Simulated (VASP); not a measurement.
# CuO2 (fluorite type) (Fm-3m) in VASP: notebook

The runs below take CuO2 (fluorite type) through single point, with PBE.

Program: VASP 6.6.1. These are calculated values, not measurements. Logs are shortened: lines on timing, memory, paths and dates and some standing lists are left out, and cuts for length are marked.

## 1. The cell of the first run

The structure is cubic, space group Fm-3m (No. 225). Conventional cell: a = 4.897 Å, b = 4.897 Å, c = 4.897 Å, α = 90.00°, β = 90.00°, γ = 90.00°. Cu (site symmetry m-3m) has 8 O at 2.12 Å within 2.8 Å. O (site symmetry -43m) has 4 Cu at 2.12 Å and 6 O at 2.45 Å within 2.8 Å.

## 2. Single point, PBE

INCAR reads:

```
ALGO     = Normal         # electronic algorithm
EDIFF    = 1E-6           # SCF threshold, eV
ENCUT    = 520            # plane-wave cutoff, eV
GGA      = PE             # functional
ISIF     = 2              # what is computed and relaxed
ISMEAR   = -1             # smearing method
LASPH    = T              # aspherical terms in the spheres
LCHARG   = T              # write CHGCAR
LELF     = T              # ELF
LREAL    = F              # projectors in reciprocal space
LVHAR    = T            
LWAVE    = F              # write WAVECAR
NBANDS   = 18             # bands
NELM     = 80             # most SCF steps
PREC     = Accurate       # precision mode
SIGMA    = 0.06122561905347299 # smearing width, eV
```

KPOINTS reads:

```
k-points
0
Gamma
  20 20 20
```

POSCAR reads:

```
CuO2
1.0
    0.0000000000      2.4486182715      2.4486182715
    2.4486182715      0.0000000000      2.4486182715
    2.4486182715      2.4486182715      0.0000000000
Cu O
1 2
Direct
    0.0000000000      0.0000000000      0.0000000000
    0.2500000000      0.2500000000      0.2500000000
    0.7500000000      0.7500000000      0.7500000000
```

Potentials or basis: VASP PAW PBE potentials, release 64 (Cu, O).

The run is started by

```
$ cat potpaw_PBE.64/Cu/POTCAR potpaw_PBE.64/O/POTCAR > POTCAR
$ mpirun -np 1 vasp_std > vasp.out
```

OUTCAR:

```text
EDIFF = 1E-6
   ENCUT = 520
   GGA = PE
   ISIF = 2
   ISMEAR = -1
   LASPH = T
   LREAL = F
   NELM = 80
   PREC = Accurate

 ion  position               nearest neighbor table
   1  0.000  0.000  0.000-   3 2.12   3 2.12   3 2.12   2 2.12   3 2.12   2 2.12   2 2.12   2 2.12

   2  0.250  0.250  0.250-   1 2.12   1 2.12   1 2.12   1 2.12
   3  0.750  0.750  0.750-   1 2.12   1 2.12   1 2.12   1 2.12

  LATTYP: Found a face centered cubic cell.
 ALAT       =     4.8972365430

  Lattice vectors:

 A1 = (   0.0000000000,   2.4486182715,   2.4486182715)
 A2 = (   2.4486182715,   0.0000000000,   2.4486182715)
 A3 = (   2.4486182715,   2.4486182715,   0.0000000000)

Analysis of symmetry for initial positions (statically):
=====================================================================
 Subroutine PRICEL returns:
 Original cell was already a primitive cell.

 Routine SETGRP: Setting up the symmetry group for a
 face centered cubic supercell.

 Subroutine GETGRP returns: Found 48 space group operations
 (whereof 48 operations were pure point group operations)
 out of a pool of 48 trial point group operations.

The static configuration has the point symmetry O_h .

Analysis of symmetry for dynamics (positions and initial velocities):
=====================================================================
 Subroutine PRICEL returns:
 Original cell was already a primitive cell.

 Routine SETGRP: Setting up the symmetry group for a
 face centered cubic supercell.

 Subroutine GETGRP returns: Found 48 space group operations
 (whereof 48 operations were pure point group operations)
 out of a pool of 48 trial point group operations.

The dynamic configuration has the point symmetry O_h .

 Subroutine INISYM returns: Found 48 space group operations
 (whereof 48 operations are pure point group operations),
 and found     1 'primitive' translations

----------------------------------------------------------------------------------------

                                     Primitive cell

  volume of cell :      29.3625

  direct lattice vectors                    reciprocal lattice vectors
     0.000000000  2.448618271  2.448618271    -0.204196794  0.204196794  0.204196794
[... 82 lines left out ...]
   ISPIN  =      1    spin polarized calculation?
   LNONCOLLINEAR =      F non collinear calculations
   LSORBIT =      F    spin-orbit coupling
   LASPH  =      T    aspherical Exc in radial PAW
   ENCUT  =  520.0 eV  38.22 Ry    6.18 a.u.   6.44  6.44  6.44*2*pi/ulx,y,z
   NELM   =     80;   NELMIN=  2; NELMDL= -5     # of ELM steps
   EDIFF  = 0.1E-05   stopping-criterion for ELM
   LREAL  =      F    real-space projection
   EDIFFG = 0.1E-04   stopping-criterion for IOM
   NSW    =      0    number of steps for IOM
   IBRION =     -1    ionic relax: 0-MD 1-quasi-New 2-CG
   NFREE  =      0    steps in history (QN), initial steepest desc. (CG)
   ISIF   =      2    stress and relaxation
   ISYM   =      2    0-nonsym 1-usesym 2-fastsym
   POTIM  = 0.5000    time-step for ionic-motion
   TEBEG  =    0.0;   TEEND  =   0.0 temperature during run
   PSTRESS=    0.0 pullay stress
   NELECT =      23.0000    total number of electrons
   NUPDOWN=      -1.0000    fix difference up-down
   EMIN   =  10.00;   EMAX   =-10.00  energy-range for DOS
   EFERMI =   0.00;   METHOD = LEGACY
   ISMEAR =    -1;   SIGMA  =   0.06  broadening in eV -4-tet -1-fermi 0-gaus
   EFERMI_NEDOS =   21; number of points for ismear=-14 and -15
   IALGO  =     38    algorithm
   IMIX   =      4    mixing-type and parameters
     AMIX     =   0.40;   BMIX     =  1.00
     AMIX_MAG =   1.60;   BMIX_MAG =  1.00
  volume/ion in A,a.u.               =       9.79        66.05
  Fermi-wavevector in a.u.,A,eV,Ry     =   1.509106  2.851796 30.985913  2.277400
  Thomas-Fermi vector in A             =   2.619472
   LORBIT       =      0    0 simple, 1 ext, 2 COOP (PROOUT), +10 PAW based schemes
   GGA     = PE    functional components
   LHFCALC =     F    Hartree Fock is set to
   AEXX    =    0.0000 exact exchange contribution
   IVDW    =     0    specifies the selected vdW correction
   LEPSILON=     F    determine dielectric tensor
   LRPA    =     F    only Hartree local field effects (RPA)
 non-spin polarized calculation
  energy-cutoff  :      520.00
  volume of cell :       29.36
 maximum number of plane-waves:       817
 NGX is ok and might be reduce to    28

 number of electron      22.9999996 magnetization

 Free energy of the ion-electron system (eV)
  ---------------------------------------------------
  ext. energy  EPLUGINS =         0.00000000
  ---------------------------------------------------
  free energy    TOTEN  =       -12.95784030 eV

  energy without entropy =      -12.85472385  energy(sigma->0) =      -12.90628207

 E-fermi :   3.7089     XC(G=0): -11.6170

 val. band max:        3.7079104026   @ k =  -0.4500   0.3500   0.1000
 cond. band min:       3.7098064373   @ k =  -0.2000   0.2500   0.0500
 fundamental gap:      0.0018960347
 Fermi energy:         3.7088934157

 k-point     1 :       0.0000    0.0000    0.0000
  band No.  band energies     occupation
      1     -15.6781      2.00000
      2     -12.0539      2.00000
      3      -1.7294      2.00000
      4      -1.7294      2.00000
      5      -1.7294      2.00000
      6       0.9794      2.00000
[... 481 lines left out ...]
      5      -0.0363      2.00000
      6       0.1078      2.00000
[... 10 lines left out ...]
     17      18.2398      0.00000
     18      22.4896      0.00000

 [... further k-points ...]

------------------------ aborting loop because EDIFF is reached ----------------------------------------

  FORCE on cell =-STRESS in cart. coord.  units (eV):
  Direction    XX          YY          ZZ          XY          YZ          ZX
  --------------------------------------------------------------------------------------
  -------------------------------------------------------------------------------------
  Total       -1.2040017     -1.2040017     -1.2040017     -0.0000000      0.0000000      0.0000000
  in kB      -65.6968322    -65.6968322    -65.6968322     -0.0000000      0.0000000      0.0000000
  external PRESSURE =     -65.6968322 kB  Pullay stress =       0.0000000 kB

 VOLUME and BASIS-vectors are now :
 -----------------------------------------------------------------------------
  energy-cutoff  :      520.00
  volume of cell :       29.36
      direct lattice vectors                 reciprocal lattice vectors
     0.000000000  2.448618271  2.448618271    -0.204196794  0.204196794  0.204196794
     2.448618271  0.000000000  2.448618271     0.204196794 -0.204196794  0.204196794
     2.448618271  2.448618271  0.000000000     0.204196794  0.204196794 -0.204196794

 POSITION                                       TOTAL-FORCE (eV/Angst)
 -----------------------------------------------------------------------------------
      0.00000      0.00000      0.00000         0.000000     -0.000000     -0.000000
      1.22431      1.22431      1.22431         0.000000      0.000000      0.000000
      3.67293      3.67293      3.67293        -0.000000     -0.000000     -0.000000
 -----------------------------------------------------------------------------------
    total drift:                                0.000000      0.000000      0.000000

  FREE ENERGIE OF THE ION-ELECTRON SYSTEM (eV)
  ---------------------------------------------------
  free  energy   TOTEN  =       -12.9578402964 eV

  energy  without entropy=      -12.8547238493  energy(sigma->0) =      -12.90628207
```

OSZICAR:

```text
N       E                     dE             d eps       ncg     rms          rms(c)
DAV:   1     0.172847452746E+03    0.17285E+03   -0.12012E+04  9776   0.179E+03
DAV:   2    -0.579898169040E+01   -0.17865E+03   -0.16790E+03  9828   0.359E+02
DAV:   3    -0.215723402904E+02   -0.15773E+02   -0.15305E+02 10960   0.114E+02
DAV:   4    -0.219297290176E+02   -0.35739E+00   -0.35601E+00 11524   0.170E+01
[... 11 lines left out ...]
DAV:  16    -0.129580198865E+02   -0.17742E-03   -0.67696E-04 13000   0.721E-01    0.163E-01
DAV:  17    -0.129579164727E+02    0.10341E-03   -0.11944E-04 13900   0.248E-01    0.105E-01
DAV:  18    -0.129578428664E+02    0.73606E-04   -0.11844E-04 11990   0.306E-01    0.245E-02
DAV:  19    -0.129578409701E+02    0.18963E-05   -0.91857E-06 12560   0.378E-02    0.189E-02
DAV:  20    -0.129578402964E+02    0.67373E-06   -0.12214E-07  4892   0.935E-03
   1 F= -.12957840E+02 E0= -.12906282E+02  d E =-.103116E+00
```

stdout:

```text
POSCAR found type information on POSCAR CuO
 POSCAR found :  2 types and       3 ions
 scaLAPACK will be used
 LDA part: xc-table for (Slater+PW92), standard interpolation
 POSCAR, INCAR and KPOINTS ok, starting setup
 FFT: planning ... GRIDC
 FFT: planning ... GRID_SOFT
 FFT: planning ... GRID
 WAVECAR not read
 entering main loop
```

Wall time 1.8 min (1 thread of AMD EPYC 9R45 (Zen 5), shared host); peak memory 0.22 GiB.

What came out:

```
Free energy            : -12.9578 eV
Pressure               : -6.6 GPa
Band gap on the k mesh : zero (an odd number of electrons rules out a gap without spin polarisation)
```

Levels at points of the mesh, in eV from the Fermi level:
| k point | band 7 | band 8 | band 9 | band 10 | band 11 | band 12 | band 13 | band 14 | band 15 | band 16 |
| --- | --- | --- | --- | --- | --- | --- | --- | --- | --- | --- |
| (0.00, 0.00, 0.00) | -2.73 | -0.95 | -0.95 | -0.95 | -0.09 | -0.09 | -0.09 | 5.45 | 11.82 | 11.82 |
| (0.50, 0.00, 0.00) | -2.67 | -2.67 | -2.66 | -2.66 | -2.13 | 0.04 | 0.04 | 9.33 | 10.73 | 15.24 |
| (0.50, 0.50, 0.00) | -3.39 | -2.58 | -2.34 | -2.23 | 0.06 | 0.61 | 0.61 | 8.47 | 11.70 | 12.51 |

Caveat: the cell stands under tension; an odd number of electrons without spin polarisation forces a metal; a magnetic or distorted state may lie lower; semilocal functionals often make such compounds metallic where correlation or magnetic order opens a gap, which also shifts bond lengths. With open d or f shells a metallic result of PBE can be an artefact of self-interaction; +U or a hybrid may open a gap.

## 3. Single point, PBE

This run uses another cell than the first one, of 9.98 Å³/atom.

INCAR reads:

```
PREC = Accurate
ENCUT = 520
EDIFF = 1E-6
ISMEAR = -1
SIGMA = 0.06122561905347299
LREAL = F
LASPH = T
NELM = 80
ALGO = Normal
ISIF = 2
LWAVE = F
LCHARG = T
GGA = PE
LELF = T
LVHAR = T
NBANDS = 18
```

KPOINTS reads:

```
regular mesh
0
Gamma
  20 20 20
```

POSCAR reads:

```
CuO2
1.0
    0.0000000000      2.4642149867      2.4642149867
    2.4642149867      0.0000000000      2.4642149867
    2.4642149867      2.4642149867      0.0000000000
Cu O
1 2
Direct
    0.0000000000      0.0000000000      0.0000000000
    0.2500000000      0.2500000000      0.2500000000
    0.7500000000      0.7500000000      0.7500000000
```

Potentials or basis: VASP PAW PBE potentials, release 64 (Cu, O).

The run is started by

```
$ cat potpaw_PBE.64/Cu/POTCAR potpaw_PBE.64/O/POTCAR > POTCAR
$ mpirun -np 1 vasp_std > vasp.out
```

Wall time 1.8 min (1 thread of AMD EPYC 9R45 (Zen 5), shared host); peak memory 0.23 GiB.

Results (log left out):

- Free energy: -12.9345 eV
- Pressure: -9.1 GPa
- Band gap on the k mesh: zero (an odd number of electrons rules out a gap without spin polarisation)

Levels at points of the mesh, in eV from the Fermi level:
```
           k point  band 9  band 10  band 11  band 12  band 13  band 14
(0.00, 0.00, 0.00)   -0.92    -0.92    -0.09    -0.09    -0.09     5.31
(0.50, 0.00, 0.00)   -2.60    -2.60    -2.10     0.03     0.03     9.15
(0.50, 0.50, 0.00)   -2.29    -2.20     0.06     0.59     0.59     8.39
```

Caveat: the cell stands under tension; an odd number of electrons without spin polarisation forces a metal; a magnetic or distorted state may lie lower; semilocal functionals often make such compounds metallic where correlation or magnetic order opens a gap, which also shifts bond lengths. With open d or f shells a metallic result of PBE can be an artefact of self-interaction; +U or a hybrid may open a gap.

## 4. Single point, PBE

This run uses another cell than the first one, of 9.98 Å³/atom.

INCAR reads:

```
SYSTEM = CuO2
PREC = Accurate
ENCUT = 520
EDIFF = 1E-7
ISMEAR = -1
SIGMA = 0.06122561905347299
LREAL = .False.
LASPH = .True.
NELM = 100
ALGO = Normal
ISIF = 2
LWAVE = .False.
LCHARG = .False.
GGA = PE
NBANDS = 18
```

KPOINTS reads:

```
regular mesh
0
Gamma
  20 20 20
  0 0 0
```

POSCAR is that of step 3.

Potentials or basis: VASP PAW PBE potentials, release 64 (Cu, O).

The run is started by

```
$ cat potpaw_PBE.64/Cu/POTCAR potpaw_PBE.64/O/POTCAR > POTCAR
$ mpirun -np 1 vasp_std > vasp.out
```

OUTCAR:

```text
SYSTEM = CuO2
   PREC = Accurate
   ENCUT = 520
   EDIFF = 1E-7
   ISMEAR = -1
   LREAL = .False.
   LASPH = .True.
   NELM = 100
   ISIF = 2
   GGA = PE

 ion  position               nearest neighbor table
   1  0.000  0.000  0.000-   3 2.13   3 2.13   3 2.13   2 2.13   3 2.13   2 2.13   2 2.13   2 2.13

   2  0.250  0.250  0.250-   1 2.13   1 2.13   1 2.13   1 2.13
   3  0.750  0.750  0.750-   1 2.13   1 2.13   1 2.13   1 2.13

  LATTYP: Found a face centered cubic cell.
 ALAT       =     4.9284299734

  Lattice vectors:

 A1 = (   0.0000000000,   2.4642149867,   2.4642149867)
 A2 = (   2.4642149867,   0.0000000000,   2.4642149867)
 A3 = (   2.4642149867,   2.4642149867,   0.0000000000)

Analysis of symmetry for initial positions (statically):
=====================================================================
 Subroutine PRICEL returns:
 Original cell was already a primitive cell.

 Routine SETGRP: Setting up the symmetry group for a
 face centered cubic supercell.

 Subroutine GETGRP returns: Found 48 space group operations
 (whereof 48 operations were pure point group operations)
 out of a pool of 48 trial point group operations.

The static configuration has the point symmetry O_h .

Analysis of symmetry for dynamics (positions and initial velocities):
=====================================================================
 Subroutine PRICEL returns:
 Original cell was already a primitive cell.

 Routine SETGRP: Setting up the symmetry group for a
 face centered cubic supercell.

 Subroutine GETGRP returns: Found 48 space group operations
 (whereof 48 operations were pure point group operations)
 out of a pool of 48 trial point group operations.

The dynamic configuration has the point symmetry O_h .

 Subroutine INISYM returns: Found 48 space group operations
 (whereof 48 operations are pure point group operations),
 and found     1 'primitive' translations

----------------------------------------------------------------------------------------
[... 115 lines left out ...]
     AMIX_MAG =   1.60;   BMIX_MAG =  1.00
  volume/ion in A,a.u.               =       9.98        67.32
  Fermi-wavevector in a.u.,A,eV,Ry     =   1.499554  2.833747 30.594917  2.248663
  Thomas-Fermi vector in A             =   2.611169
   LORBIT       =      0    0 simple, 1 ext, 2 COOP (PROOUT), +10 PAW based schemes
   GGA     = PE    functional components
   LHFCALC =     F    Hartree Fock is set to
   AEXX    =    0.0000 exact exchange contribution
   IVDW    =     0    specifies the selected vdW correction
   LEPSILON=     F    determine dielectric tensor
   LRPA    =     F    only Hartree local field effects (RPA)
 non-spin polarized calculation
  energy-cutoff  :      520.00
  volume of cell :       29.93
 maximum number of plane-waves:       836
 NGX is ok and might be reduce to    28

 number of electron      23.0000008 magnetization

 Free energy of the ion-electron system (eV)
  ---------------------------------------------------
  ext. energy  EPLUGINS =         0.00000000
  ---------------------------------------------------
  free energy    TOTEN  =       -12.93451199 eV

  energy without entropy =      -12.83041727  energy(sigma->0) =      -12.88246463

 E-fermi :   3.4746     XC(G=0): -11.5107

 val. band max:        3.4742736991   @ k =  -0.2000   0.2500   0.0500
 cond. band min:       3.4745883654   @ k =  -0.2500   0.2000   0.0500
 fundamental gap:      0.0003146664
 Fermi energy:         3.4745603777

 k-point     1 :       0.0000    0.0000    0.0000
  band No.  band energies     occupation
      1     -15.7518      2.00000
      2     -12.2680      2.00000
      3      -1.8265      2.00000
      4      -1.8265      2.00000
      5      -1.8265      2.00000
      6       0.8091      2.00000
[... 481 lines left out ...]
      5      -0.1896      2.00000
      6      -0.0460      2.00000
[... 10 lines left out ...]
     17      17.8744      0.00000
     18      22.0992      0.00000

 [... further k-points ...]

------------------------ aborting loop because EDIFF is reached ----------------------------------------

  FORCE on cell =-STRESS in cart. coord.  units (eV):
  Direction    XX          YY          ZZ          XY          YZ          ZX
  --------------------------------------------------------------------------------------
  -------------------------------------------------------------------------------------
  Total       -1.5210571     -1.5210571     -1.5210571      0.0000000      0.0000000     -0.0000000
  in kB      -81.4311047    -81.4311047    -81.4311047      0.0000000      0.0000000     -0.0000000
  external PRESSURE =     -81.4311047 kB  Pullay stress =       0.0000000 kB

 VOLUME and BASIS-vectors are now :
 -----------------------------------------------------------------------------
  energy-cutoff  :      520.00
  volume of cell :       29.93
      direct lattice vectors                 reciprocal lattice vectors
     0.000000000  2.464214987  2.464214987    -0.202904374  0.202904374  0.202904374
     2.464214987  0.000000000  2.464214987     0.202904374 -0.202904374  0.202904374
     2.464214987  2.464214987  0.000000000     0.202904374  0.202904374 -0.202904374

 POSITION                                       TOTAL-FORCE (eV/Angst)
 -----------------------------------------------------------------------------------
      0.00000      0.00000      0.00000         0.000000      0.000000      0.000000
      1.23211      1.23211      1.23211         0.000000      0.000000      0.000000
      3.69632      3.69632      3.69632        -0.000000     -0.000000     -0.000000
 -----------------------------------------------------------------------------------
    total drift:                                0.000000      0.000000      0.000000

  FREE ENERGIE OF THE ION-ELECTRON SYSTEM (eV)
  ---------------------------------------------------
  free  energy   TOTEN  =       -12.9345119887 eV

  energy  without entropy=      -12.8304172684  energy(sigma->0) =      -12.88246463
```

OSZICAR:

```text
N       E                     dE             d eps       ncg     rms          rms(c)
DAV:   1     0.171384259223E+03    0.17138E+03   -0.11967E+04  9806   0.178E+03
DAV:   2    -0.583355337777E+01   -0.17722E+03   -0.16655E+03  9824   0.357E+02
DAV:   3    -0.215720516284E+02   -0.15738E+02   -0.15237E+02 10994   0.113E+02
[... 14 lines left out ...]
DAV:  18    -0.129345153292E+02    0.78242E-04   -0.13552E-04 10692   0.342E-01    0.192E-02
DAV:  19    -0.129345143307E+02    0.99851E-06   -0.57283E-06 10886   0.231E-02    0.172E-02
DAV:  20    -0.129345123376E+02    0.19930E-05   -0.23140E-06 10074   0.452E-02    0.625E-03
DAV:  21    -0.129345120281E+02    0.30952E-06   -0.54825E-07  9566   0.193E-02    0.179E-03
DAV:  22    -0.129345119887E+02    0.39361E-07   -0.12609E-07  5028   0.965E-03
   1 F= -.12934512E+02 E0= -.12882465E+02  d E =-.104095E+00
```

Run time: 2.4 min. Hardware: 1 thread of AMD EPYC 9R45 (Zen 5), shared host; peak memory 0.23 GiB.

Results:

```yaml
Free_energy: -12.9345 eV
Pressure: -8.1 GPa
Band_gap_on_the_k_mesh: zero (an odd number of electrons rules out a gap without spin polarisation)
```

Caveat: the cell stands under tension; an odd number of electrons without spin polarisation forces a metal; a magnetic or distorted state may lie lower; semilocal functionals often make such compounds metallic where correlation or magnetic order opens a gap, which also shifts bond lengths.
